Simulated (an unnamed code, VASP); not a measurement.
# BeH2 in VASP and in the unnamed code

```
Be H
1.0
     0.00000    1.97605    1.97605
     1.97605    0.00000    1.97605
     1.97605    1.97605    0.00000
Be H
1 2
Cartesian
  0.0000 0.0000 0.0000
  0.9880 0.9880 0.9880
  2.9641 2.9641 2.9641
```

Alike in both runs: task single point; functional PBE; k mesh 8 × 8 × 8; occupations gaussian, width 0.05 eV; no spin polarisation.

|  | VASP | unnamed code |
| --- | --- | --- |
| version | VASP 6.6.1 | unnamed code |
| potentials or method | VASP PAW PBE potentials, release 64 (Be, H), cutoff 600 eV | scalar-relativistic, plane waves, PAW |
| valence electrons in the cell | 4 | 4 |

```tsv
	VASP	unnamed code	unnamed code less VASP
gap on the k mesh at the Fermi level (eV)	none	none	-
pressure (GPa)	0.0	0.0	0.00
```

A gap of «none» marks a metal or a gap that the smearing closes.

Time and hardware:

- unnamed code: 0.89 s of wall time on 1 thread of an Arm Neoverse N1, started by `dft run input.yaml --threads 1 --pin off --max-ram 1228MiB --backend cpu --events-out ev --progress --plain --runs-dir out`.

Each time is that of a single run on a host shared with other jobs, which can slow it. A time includes anything else that the run computed. The unnamed code was a development build.
